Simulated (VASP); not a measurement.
# SnH2 (Fm-3m) in VASP: a series of runs

Runs on SnH2. Level: PBE. Tasks: single point.

Program: VASP 6.6.1. These are calculated values, not measurements. Logs are shortened: lines on timing, memory, paths and dates and some standing lists are left out, and cuts for length are marked.

### 1 The cell of the first run

It takes space group Fm-3m (No. 225, cubic). Conventional cell: a = 8.218 Å, b = 8.218 Å, c = 8.218 Å, α = 90.00°, β = 90.00°, γ = 90.00°. Sn (site symmetry m-3m) has 12 H at 2.91 Å and 8 Sn at 3.56 Å within 3.8 Å. Within 2.7 Å of Sn (site symmetry -43m) lie 6 H at 2.05 Å. Within 2.7 Å of H (site symmetry mmm) lie 2 Sn at 2.05 Å.

### 2 Single point, PBE

Contents of INCAR:

```
SYSTEM = SnH2
PREC = Accurate
ENCUT = 520
EDIFF = 1E-7
ISMEAR = 0
SIGMA = 0.1
LREAL = .FALSE.
LASPH = .TRUE.
NELM = 100
ALGO = Normal
ISIF = 2
LWAVE = .FALSE.
LCHARG = .FALSE.
GGA = PE
NBANDS = 34
```

Contents of KPOINTS:

```
regular mesh
0
G
  4 4 4
  0 0 0
```

Contents of POSCAR:

```
SnH2
1.0
    0.0000000000      4.1091956060      4.1091956060
    4.1091956060      0.0000000000      4.1091956060
    4.1091956060      4.1091956060      0.0000000000
Sn H
3 6
Direct
    0.0000000000      0.0000000000      0.0000000000
    0.7500000000      0.7500000000      0.7500000000
    0.2500000000      0.2500000000      0.2500000000
    0.5000000000      0.0000000000      0.0000000000
    0.0000000000      0.5000000000      0.0000000000
    0.0000000000      0.0000000000      0.5000000000
    0.0000000000      0.5000000000      0.5000000000
    0.5000000000      0.0000000000      0.5000000000
    0.5000000000      0.5000000000      0.0000000000
```

Potentials or basis: VASP PAW PBE potentials, release 64 (Sn_d, H).

Launch:

```sh
> cat potpaw_PBE.64/Sn_d/POTCAR potpaw_PBE.64/H/POTCAR > POTCAR
> mpirun -np 1 vasp_std > vasp.out
```

OUTCAR:

```text
SYSTEM = SnH2
   PREC = Accurate
   ENCUT = 520
   EDIFF = 1E-7
   ISMEAR = 0
   LREAL = .FALSE.
   LASPH = .TRUE.
   NELM = 100
   ISIF = 2
   GGA = PE

 ion  position               nearest neighbor table
   1  0.000  0.000  0.000-   2 3.56   2 3.56   2 3.56   2 3.56   3 3.56   3 3.56   3 3.56   3 3.56

   2  0.750  0.750  0.750-   4 2.05   5 2.05   6 2.05   7 2.05   8 2.05   9 2.05   1 3.56   1 3.56
                             1 3.56   1 3.56
   3  0.250  0.250  0.250-   4 2.05   5 2.05   6 2.05   7 2.05   8 2.05   9 2.05   1 3.56   1 3.56
                             1 3.56   1 3.56
   4  0.500  0.000  0.000-   2 2.05   3 2.05
   5  0.000  0.500  0.000-   2 2.05   3 2.05
   6  0.000  0.000  0.500-   2 2.05   3 2.05
   7  0.000  0.500  0.500-   2 2.05   3 2.05
   8  0.500  0.000  0.500-   2 2.05   3 2.05
   9  0.500  0.500  0.000-   2 2.05   3 2.05

  LATTYP: Found a face centered cubic cell.
 ALAT       =     8.2183912120

  Lattice vectors:

 A1 = (   0.0000000000,   4.1091956060,   4.1091956060)
 A2 = (   4.1091956060,   0.0000000000,   4.1091956060)
 A3 = (   4.1091956060,   4.1091956060,   0.0000000000)

Analysis of symmetry for initial positions (statically):
=====================================================================
 Subroutine PRICEL returns:
 Original cell was already a primitive cell.

 Routine SETGRP: Setting up the symmetry group for a
 face centered cubic supercell.

 Subroutine GETGRP returns: Found 48 space group operations
 (whereof 48 operations were pure point group operations)
 out of a pool of 48 trial point group operations.

The static configuration has the point symmetry O_h .

Analysis of symmetry for dynamics (positions and initial velocities):
=====================================================================
 Subroutine PRICEL returns:
 Original cell was already a primitive cell.

 Routine SETGRP: Setting up the symmetry group for a
 face centered cubic supercell.

 Subroutine GETGRP returns: Found 48 space group operations
 (whereof 48 operations were pure point group operations)
 out of a pool of 48 trial point group operations.

The dynamic configuration has the point symmetry O_h .

 Subroutine INISYM returns: Found 48 space group operations
 (whereof 48 operations are pure point group operations),
 and found     1 'primitive' translations

----------------------------------------------------------------------------------------

                                     Primitive cell

  volume of cell :     138.7716

  direct lattice vectors                    reciprocal lattice vectors
     0.000000000  4.109195606  4.109195606    -0.121678316  0.121678316  0.121678316
     4.109195606  0.000000000  4.109195606     0.121678316 -0.121678316  0.121678316
     4.109195606  4.109195606  0.000000000     0.121678316  0.121678316 -0.121678316

  length of vectors
     5.811280156  5.811280156  5.811280156     0.210753025  0.210753025  0.210753025

  position of ions in fractional coordinates (direct lattice)
     0.000000000  0.000000000  0.000000000
     0.750000000  0.750000000  0.750000000
     0.250000000  0.250000000  0.250000000
     0.500000000  0.000000000  0.000000000
     0.000000000  0.500000000  0.000000000
     0.000000000  0.000000000  0.500000000
     0.000000000  0.500000000  0.500000000
     0.500000000  0.000000000  0.500000000
     0.500000000  0.500000000  0.000000000

  ion indices of the primitive-cell ions
   primitive index   ion index
                 1           1
                 2           2
                 3           3
                 4           4
                 5           5
                 6           6
                 7           7
                 8           8
                 9           9

----------------------------------------------------------------------------------------

 KPOINTS: regular mesh

Automatic generation of k-mesh.
 Grid dimensions read from file:
 generate k-points for:    4    4    4

 Generating k-lattice:

  Cartesian coordinates                     Fractional coordinates (reciprocal lattice)
    -0.030419579  0.030419579  0.030419579     0.250000000  0.000000000  0.000000000
     0.030419579 -0.030419579  0.030419579     0.000000000  0.250000000  0.000000000
     0.030419579  0.030419579 -0.030419579     0.000000000  0.000000000  0.250000000

  Length of vectors
     0.052688256  0.052688256  0.052688256

  Shift w.r.t. Gamma in fractional coordinates (k-lattice)
     0.000000000  0.000000000  0.000000000

 Subroutine IBZKPT returns following result:
 ===========================================

 Found      8 irreducible k-points:

 Following reciprocal coordinates:
            Coordinates               Weight
  0.000000  0.000000  0.000000      1.000000
  0.250000  0.000000  0.000000      8.000000
  0.500000  0.000000  0.000000      4.000000
  0.250000  0.250000  0.000000      6.000000
  0.500000  0.250000  0.000000     24.000000
 -0.250000  0.250000  0.000000     12.000000
  0.500000  0.500000  0.000000      3.000000
 -0.250000  0.500000  0.250000      6.000000
   k-points           NKPTS =      8   k-points in BZ     NKDIM =      8   number of bands    NBANDS=     34
   number of dos      NEDOS =    301   number of ions     NIONS =      9
   total plane-waves  NPLWV = 110592
   dimension x,y,z NGX =    48 NGY =   48 NGZ =   48
   dimension x,y,z NGXF=    96 NGYF=   96 NGZF=   96
   ions per type =               3   6
   NGX,Y,Z   is equivalent  to a cutoff of  13.73, 13.73, 13.73 a.u.
   NGXF,Y,Z  is equivalent  to a cutoff of  27.46, 27.46, 27.46 a.u.
 SYSTEM =  SnH2
   PREC   = accura    normal or accurate (medium, high low for compatibility)
   ISTART =      0    job   : 0-new  1-cont  2-samecut
   ICHARG =      2    charge: 1-file 2-atom 10-const
   ISPIN  =      1    spin polarized calculation?
   LNONCOLLINEAR =      F non collinear calculations
   LSORBIT =      F    spin-orbit coupling
   LASPH  =      T    aspherical Exc in radial PAW
   ENCUT  =  520.0 eV  38.22 Ry    6.18 a.u.  10.81 10.81 10.81*2*pi/ulx,y,z
   NELM   =    100;   NELMIN=  2; NELMDL= -5     # of ELM steps
   EDIFF  = 0.1E-06   stopping-criterion for ELM
   LREAL  =      F    real-space projection
   EDIFFG = 0.1E-05   stopping-criterion for IOM
   NSW    =      0    number of steps for IOM
   IBRION =     -1    ionic relax: 0-MD 1-quasi-New 2-CG
   NFREE  =      0    steps in history (QN), initial steepest desc. (CG)
   ISIF   =      2    stress and relaxation
   ISYM   =      2    0-nonsym 1-usesym 2-fastsym
   POTIM  = 0.5000    time-step for ionic-motion
   TEBEG  =    0.0;   TEEND  =   0.0 temperature during run
   PSTRESS=    0.0 pullay stress
   NELECT =      48.0000    total number of electrons
   NUPDOWN=      -1.0000    fix difference up-down
   EMIN   =  10.00;   EMAX   =-10.00  energy-range for DOS
   EFERMI =   0.00;   METHOD = LEGACY
   ISMEAR =     0;   SIGMA  =   0.10  broadening in eV -4-tet -1-fermi 0-gaus
   EFERMI_NEDOS =   21; number of points for ismear=-14 and -15
   IALGO  =     38    algorithm
   IMIX   =      4    mixing-type and parameters
     AMIX     =   0.40;   BMIX     =  1.00
     AMIX_MAG =   1.60;   BMIX_MAG =  1.00
  volume/ion in A,a.u.               =      15.42       104.05
  Fermi-wavevector in a.u.,A,eV,Ry     =   1.149181  2.171637 17.968084  1.320617
  Thomas-Fermi vector in A             =   2.285852
   LORBIT       =      0    0 simple, 1 ext, 2 COOP (PROOUT), +10 PAW based schemes
   GGA     = PE    functional components
   LHFCALC =     F    Hartree Fock is set to
   AEXX    =    0.0000 exact exchange contribution
   IVDW    =     0    specifies the selected vdW correction
   LEPSILON=     F    determine dielectric tensor
   LRPA    =     F    only Hartree local field effects (RPA)
 non-spin polarized calculation
 Gauss-broadening in eV      SIGMA  =   0.10
  energy-cutoff  :      520.00
  volume of cell :      138.77
 maximum number of plane-waves:      3759
 NGX is ok and might be reduce to    48

 number of electron      48.0000009 magnetization

 Free energy of the ion-electron system (eV)
  ---------------------------------------------------
  ext. energy  EPLUGINS =         0.00000000
  ---------------------------------------------------
  free energy    TOTEN  =       -27.24083690 eV

  energy without entropy =      -27.22547794  energy(sigma->0) =      -27.23315742

 E-fermi :   4.1782     XC(G=0):  -8.5116

 val. band max:        4.1440982897   @ k =   0.2500   0.0000   0.0000
 cond. band min:       4.5184027888   @ k =  -0.2500   0.2500   0.0000
 fundamental gap:      0.3743044991
 Fermi energy:         4.1781780792

 k-point     1 :       0.0000    0.0000    0.0000
  band No.  band energies     occupation
      1     -18.0970      2.00000
      2     -18.0970      2.00000
      3     -18.0970      2.00000
      4     -18.0934      2.00000
      5     -18.0934      2.00000
      6     -17.4862      2.00000
[... 26 lines left out ...]
     33      12.4605      0.00000
     34      12.4605      0.00000

 k-point     2 :       0.2500    0.0000    0.0000
  band No.  band energies     occupation
      1     -18.0971      2.00000
      2     -18.0971      2.00000
      3     -18.0967      2.00000
      4     -18.0929      2.00000
      5     -18.0929      2.00000
      6     -17.4760      2.00000
[... 26 lines left out ...]
     33      10.6387      0.00000
     34      12.0072      0.00000
[... 183 lines left out ...]
     33      10.9392      0.00000
     34      10.9392      0.00000

 k-point     8 :      -0.2500    0.5000    0.2500
  band No.  band energies     occupation
      1     -18.0971      2.00000
      2     -18.0968      2.00000
      3     -18.0968      2.00000
      4     -18.0924      2.00000
      5     -18.0920      2.00000
      6     -17.4714      2.00000
[... 26 lines left out ...]
     33       9.8852      0.00000
     34      11.7100      0.00000

------------------------ aborting loop because EDIFF is reached ----------------------------------------

  FORCE on cell =-STRESS in cart. coord.  units (eV):
  Direction    XX          YY          ZZ          XY          YZ          ZX
  --------------------------------------------------------------------------------------
  -------------------------------------------------------------------------------------
  Total       -0.2124050     -0.2124050     -0.2124050     -0.0000000     -0.0000000      0.0000000
  in kB       -2.4523075     -2.4523075     -2.4523075     -0.0000000     -0.0000000      0.0000000
  external PRESSURE =      -2.4523075 kB  Pullay stress =       0.0000000 kB

 VOLUME and BASIS-vectors are now :
 -----------------------------------------------------------------------------
  energy-cutoff  :      520.00
  volume of cell :      138.77
      direct lattice vectors                 reciprocal lattice vectors
     0.000000000  4.109195606  4.109195606    -0.121678316  0.121678316  0.121678316
     4.109195606  0.000000000  4.109195606     0.121678316 -0.121678316  0.121678316
     4.109195606  4.109195606  0.000000000     0.121678316  0.121678316 -0.121678316

 POSITION                                       TOTAL-FORCE (eV/Angst)
 -----------------------------------------------------------------------------------
      0.00000      0.00000      0.00000         0.000000     -0.000000      0.000000
      6.16379      6.16379      6.16379        -0.000000      0.000000     -0.000000
      2.05460      2.05460      2.05460        -0.000000     -0.000000      0.000000
      0.00000      2.05460      2.05460         0.000000     -0.000000      0.000000
      2.05460      0.00000      2.05460         0.000000     -0.000000      0.000000
      2.05460      2.05460      0.00000         0.000000     -0.000000      0.000000
      4.10920      2.05460      2.05460         0.000000     -0.000000      0.000000
      2.05460      4.10920      2.05460         0.000000     -0.000000      0.000000
      2.05460      2.05460      4.10920         0.000000     -0.000000      0.000000
 -----------------------------------------------------------------------------------
    total drift:                               -0.000000     -0.000000      0.000000

  FREE ENERGIE OF THE ION-ELECTRON SYSTEM (eV)
  ---------------------------------------------------
  free  energy   TOTEN  =       -27.2408368955 eV

  energy  without entropy=      -27.2254779369  energy(sigma->0) =      -27.23315742
```

Wall time 34 s (1 thread of Intel Xeon 8481C, shared host); peak memory 0.32 GiB.

What came out:

```
Free energy            : -27.2408 eV
Pressure               : -0.2 GPa
Band gap on the k mesh : zero (bands 24 and 25 overlap by 2.30 eV)
```

Caveat: spin-orbit coupling is left out, which moves the levels of the heavy elements.

### 3 Single point, PBE

This run uses another cell than the first one, of 17.67 Å³/atom.

Contents of INCAR:

```
SYSTEM = SnH2
ALGO     = Normal         ! electronic algorithm
EDIFF    = 1E-6           ! SCF threshold, eV
ENCUT    = 520            ! plane-wave cutoff, eV
GGA      = PE             ! functional
ISIF     = 2              ! what is computed and relaxed
ISMEAR   = 0              ! smearing method
LASPH    = .TRUE.         ! aspherical terms in the spheres
LCHARG   = .FALSE.        ! write CHGCAR
LREAL    = .FALSE.        ! projectors in reciprocal space
LWAVE    = .FALSE.        ! write WAVECAR
NBANDS   = 34             ! bands
NELM     = 60             ! most SCF steps
PREC     = Accurate       ! precision mode
SIGMA    = 0.1            ! smearing width, eV
```

Contents of KPOINTS:

```
k-points
0
G
  4 4 4
  0 0 0
```

Changes to POSCAR since step 2:

```diff
@@ -2,5 +2,5 @@
 1.0
-    0.0000000000      4.1091956060      4.1091956060
-    4.1091956060      0.0000000000      4.1091956060
-    4.1091956060      4.1091956060      0.0000000000
+    0.0000000000      4.3001640200      4.3001640200
+    4.3001640200      0.0000000000      4.3001640200
+    4.3001640200      4.3001640200      0.0000000000
 Sn H
```

Potentials or basis: VASP PAW PBE potentials, release 64 (Sn_d, H).

Launch:

```sh
> cat potpaw_PBE.64/Sn_d/POTCAR potpaw_PBE.64/H/POTCAR > POTCAR
> mpirun -np 1 vasp_std > vasp.out
```

Wall time 48 s (1 thread of Intel Xeon 8481C, shared host); peak memory 0.32 GiB.

It converged, with:

```yaml
Free_energy: -26.9198 eV
Pressure: -4.5 GPa
Band_gap_on_the_k_mesh: zero (bands 24 and 25 overlap by 1.60 eV)
```

Levels at points of the mesh, in eV from the Fermi level:
```csv
k point,band 21,band 22,band 23,band 24,band 25,band 26,band 27,band 28
"(0.00, 0.00, 0.00)",-4.72,-2.08,-2.08,-1.03,-1.03,-1.03,1.64,1.64
"(0.50, 0.00, 0.00)",-3.86,-3.86,-2.12,-1.19,0.57,0.57,2.13,4.40
"(0.50, 0.50, 0.00)",-4.06,-1.90,0.30,0.57,1.21,1.21,1.27,1.27
```

Caveat: the cell stands under tension; spin-orbit coupling is left out, which moves the levels of the heavy elements.

The gap in the log of VASP goes by the Fermi energy; the results here count the filled bands.